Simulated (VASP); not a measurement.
# MgB2 (P6/mmm) in VASP: notebook

The runs below take MgB2 through single point, with PBE.

Program: VASP 6.6.1. These are calculated values, not measurements. Logs are shortened: lines on timing, memory, paths and dates and some standing lists are left out, and cuts for length are marked.

## 1. The cell of the first run

It takes space group P6/mmm (No. 191, hexagonal). Conventional cell: a = 3.073 Å, b = 3.073 Å, c = 3.533 Å, α = 90.00°, β = 90.00°, γ = 120.00°. Within 3.3 Å of Mg (site symmetry 6/mmm) lie 12 B at 2.50 Å and 6 Mg at 3.07 Å. B (site symmetry -6m2) has 3 B at 1.77 Å within 2.4 Å.

## 2. Single point, PBE

INCAR reads:

```
ALGO = Normal ; EDIFF = 1E-7
ENCUT = 520 ; GGA = PE
ISIF = 2 ; ISMEAR = 0
LASPH = T ; LCHARG = F
LREAL = F ; LWAVE = F
NBANDS = 11 ; NELM = 100
PREC = Accurate ; SIGMA = 0.1
```

KPOINTS reads:

```
k-points
0
Gamma
  15 15 12
```

POSCAR reads:

```
MgB2
1.0
    3.0728412464      0.0000000000      0.0000000000
   -1.5364206232      2.6611585812      0.0000000000
    0.0000000000      0.0000000000      3.5330400529
Mg B
1 2
Direct
    0.0000000000      0.0000000000      0.0000000000
    0.3333333333      0.6666666667      0.5000000000
    0.6666666667      0.3333333333      0.5000000000
```

Potentials or basis: VASP PAW PBE potentials, release 64 (Mg, B).

The run is started by

```
$ cat potpaw_PBE.64/Mg/POTCAR potpaw_PBE.64/B/POTCAR > POTCAR
$ mpirun -np 1 vasp_std > vasp.out
```

OUTCAR:

```text
EDIFF = 1E-7
   ENCUT = 520
   GGA = PE
   ISIF = 2
   ISMEAR = 0
   LASPH = T
   LREAL = F
   NELM = 100
   PREC = Accurate

 ion  position               nearest neighbor table
   1  0.000  0.000  0.000-   2 2.50   3 2.50   2 2.50   3 2.50   3 2.50   3 2.50   2 2.50   2 2.50
                             3 2.50   3 2.50   2 2.50   2 2.50
   2  0.333  0.667  0.500-   3 1.77   3 1.77   3 1.77   1 2.50   1 2.50   1 2.50   1 2.50   1 2.50
                             1 2.50
   3  0.667  0.333  0.500-   2 1.77   2 1.77   2 1.77   1 2.50   1 2.50   1 2.50   1 2.50   1 2.50
                             1 2.50

  LATTYP: Found a hexagonal cell.
 ALAT       =     3.0728412464
 C/A-ratio  =     1.1497632873

  Lattice vectors:

 A1 = (   3.0728412464,   0.0000000000,   0.0000000000)
 A2 = (  -1.5364206232,   2.6611585812,   0.0000000000)
 A3 = (   0.0000000000,   0.0000000000,   3.5330400529)

Analysis of symmetry for initial positions (statically):
=====================================================================
 Subroutine PRICEL returns:
 Original cell was already a primitive cell.

 Routine SETGRP: Setting up the symmetry group for a
 hexagonal supercell.

 Subroutine GETGRP returns: Found 24 space group operations
 (whereof 24 operations were pure point group operations)
 out of a pool of 24 trial point group operations.

The static configuration has the point symmetry D_6h.

Analysis of symmetry for dynamics (positions and initial velocities):
=====================================================================
 Subroutine PRICEL returns:
 Original cell was already a primitive cell.

 Routine SETGRP: Setting up the symmetry group for a
 hexagonal supercell.

 Subroutine GETGRP returns: Found 24 space group operations
 (whereof 24 operations were pure point group operations)
 out of a pool of 24 trial point group operations.

The dynamic configuration has the point symmetry D_6h.

 Subroutine INISYM returns: Found 24 space group operations
 (whereof 24 operations are pure point group operations),
 and found     1 'primitive' translations

----------------------------------------------------------------------------------------

                                     Primitive cell

  volume of cell :      28.8908

  direct lattice vectors                    reciprocal lattice vectors
     3.072841246  0.000000000  0.000000000     0.325431716  0.187888089  0.000000000
    -1.536420623  2.661158581  0.000000000     0.000000000  0.375776178  0.000000000
     0.000000000  0.000000000  3.533040053     0.000000000  0.000000000  0.283042362
[... 92 lines left out ...]
   ISIF   =      2    stress and relaxation
   ISYM   =      2    0-nonsym 1-usesym 2-fastsym
   POTIM  = 0.5000    time-step for ionic-motion
   TEBEG  =    0.0;   TEEND  =   0.0 temperature during run
   PSTRESS=    0.0 pullay stress
   NELECT =       8.0000    total number of electrons
   NUPDOWN=      -1.0000    fix difference up-down
   EMIN   =  10.00;   EMAX   =-10.00  energy-range for DOS
   EFERMI =   0.00;   METHOD = LEGACY
   ISMEAR =     0;   SIGMA  =   0.10  broadening in eV -4-tet -1-fermi 0-gaus
   EFERMI_NEDOS =   21; number of points for ismear=-14 and -15
   IALGO  =     38    algorithm
   IMIX   =      4    mixing-type and parameters
     AMIX     =   0.40;   BMIX     =  1.00
     AMIX_MAG =   1.60;   BMIX_MAG =  1.00
  volume/ion in A,a.u.               =       9.63        64.99
  Fermi-wavevector in a.u.,A,eV,Ry     =   1.067051  2.016433 15.491552  1.138597
  Thomas-Fermi vector in A             =   2.202655
   LORBIT       =      0    0 simple, 1 ext, 2 COOP (PROOUT), +10 PAW based schemes
   GGA     = PE    functional components
   LHFCALC =     F    Hartree Fock is set to
   AEXX    =    0.0000 exact exchange contribution
   IVDW    =     0    specifies the selected vdW correction
   LEPSILON=     F    determine dielectric tensor
   LRPA    =     F    only Hartree local field effects (RPA)
 non-spin polarized calculation
 Gauss-broadening in eV      SIGMA  =   0.10
  energy-cutoff  :      520.00
  volume of cell :       28.89
 maximum number of plane-waves:       793
 NGX is ok and might be reduce to    24

 number of electron       8.0000000 magnetization

 Free energy of the ion-electron system (eV)
  ---------------------------------------------------
  ext. energy  EPLUGINS =         0.00000000
  ---------------------------------------------------
  free energy    TOTEN  =       -15.32517526 eV

  energy without entropy =      -15.32146996  energy(sigma->0) =      -15.32332261

 E-fermi :   5.2901     XC(G=0): -10.9284

 val. band max:        5.2814470756   @ k =   0.0667   0.0667   0.2500
 cond. band min:       5.2905195403   @ k =   0.0667   0.0000   0.0000
 fundamental gap:      0.0090724647
 Fermi energy:         5.2900518794

 k-point     1 :       0.0000    0.0000    0.0000
  band No.  band energies     occupation
      1      -7.1505      2.00000
      2       2.2860      2.00000
      3       5.6936      0.00000
      4       5.6936      0.00000
      5       6.8573      0.00000
      6      11.6884      0.00000
      7      11.6884      0.00000
      8      13.5392      0.00000
      9      15.3156      0.00000
     10      18.0924      0.00000
     11      21.4661      0.00000
[... 309 lines left out ...]
 k-point    24 :       0.4000    0.2000    0.0000
  band No.  band energies     occupation
      1      -2.7776      2.00000
      2      -2.0961      2.00000
      3       0.8900      2.00000
      4       6.0500      0.00000
      5       8.0089      0.00000
      6      10.8822      0.00000
      7      11.2431      0.00000
      8      13.3917      0.00000
      9      14.8210      0.00000
     10      17.1500      0.00000
     11      19.1366      0.00000

 [... further k-points ...]
[... 5 lines left out ...]
  --------------------------------------------------------------------------------------
  -------------------------------------------------------------------------------------
  Total       -0.0364431     -0.0364431     -0.0798828      0.0000000     -0.0000000     -0.0000000
  in kB       -2.0210022     -2.0210022     -4.4300095      0.0000000     -0.0000000     -0.0000000
  external PRESSURE =      -2.8240047 kB  Pullay stress =       0.0000000 kB

 VOLUME and BASIS-vectors are now :
 -----------------------------------------------------------------------------
  energy-cutoff  :      520.00
  volume of cell :       28.89
      direct lattice vectors                 reciprocal lattice vectors
     3.072841246  0.000000000  0.000000000     0.325431716  0.187888089  0.000000000
    -1.536420623  2.661158581  0.000000000     0.000000000  0.375776178  0.000000000
     0.000000000  0.000000000  3.533040053     0.000000000  0.000000000  0.283042362

 POSITION                                       TOTAL-FORCE (eV/Angst)
 -----------------------------------------------------------------------------------
      0.00000      0.00000      0.00000        -0.000000      0.000000      0.000000
     -0.00000      1.77411      1.76652        -0.000000      0.000000      0.000000
      1.53642      0.88705      1.76652         0.000000     -0.000000     -0.000000
 -----------------------------------------------------------------------------------
    total drift:                                0.000000     -0.000000      0.000000

  FREE ENERGIE OF THE ION-ELECTRON SYSTEM (eV)
  ---------------------------------------------------
  free  energy   TOTEN  =       -15.3251752619 eV

  energy  without entropy=      -15.3214699613  energy(sigma->0) =      -15.32332261
```

It took 18 s on 1 thread of Intel Xeon 6975P-C (Granite Rapids), shared host; peak memory 0.19 GiB.

What came out:

```
Free energy            : -15.3252 eV
Pressure               : -0.3 GPa
Band gap on the k mesh : zero (bands 4 and 5 overlap by 3.77 eV)
```

Stress tensor (GPa, compression positive):
```
-0.20  0.00  0.00
 0.00 -0.20  0.00
 0.00  0.00 -0.44
```

## 3. Single point, PBE

INCAR reads:

```
PREC = Accurate
ENCUT = 520
EDIFF = 1E-6
ISMEAR = -1
SIGMA = 0.15
LREAL = F
LASPH = T
NELM = 80
ALGO = Normal
ISIF = 2
LWAVE = F
LCHARG = F
GGA = PE
NBANDS = 11
```

KPOINTS reads:

```
Automatic mesh
0
Gamma
  15 15 12
```

POSCAR reads:

```
MgB2
1.0
    3.0754250134      0.0000000000      0.0000000000
   -1.5377125067      2.6633961890      0.0000000000
    0.0000000000      0.0000000000      3.5268951204
Mg B
1 2
Direct
    0.0000000000      0.0000000000      0.0000000000
    0.3333333333      0.6666666667      0.5000000000
    0.6666666667      0.3333333333      0.5000000000
```

Potentials or basis: VASP PAW PBE potentials, release 64 (Mg, B).

The run is started by

```
$ cat potpaw_PBE.64/Mg/POTCAR potpaw_PBE.64/B/POTCAR > POTCAR
$ mpirun -np 1 vasp_std > vasp.out
```

Wall time 18 s (1 thread of Intel Xeon 6975P-C (Granite Rapids), shared host); peak memory 0.19 GiB.

The run converged. Its results:

```yaml
Free_energy: -15.3491 eV
Pressure: -0.3 GPa
Band_gap_on_the_k_mesh: zero (bands 4 and 5 overlap by 3.79 eV)
```

Stress tensor (GPa, compression positive):
```
-0.19  0.00  0.00
 0.00 -0.19  0.00
 0.00  0.00 -0.48
```

Levels at points of the mesh, in eV from the Fermi level:
| k point | band 1 | band 2 | band 3 | band 4 | band 5 | band 6 | band 7 | band 8 | band 9 |
| --- | --- | --- | --- | --- | --- | --- | --- | --- | --- |
| (0.00, 0.00, 0.00) | -12.44 | -2.98 | 0.39 | 0.39 | 1.61 | 6.37 | 6.37 | 8.21 | 10.01 |
| (0.00, 0.00, 0.50) | -11.18 | -7.44 | 0.76 | 0.76 | 6.69 | 6.69 | 8.03 | 9.91 | 9.97 |
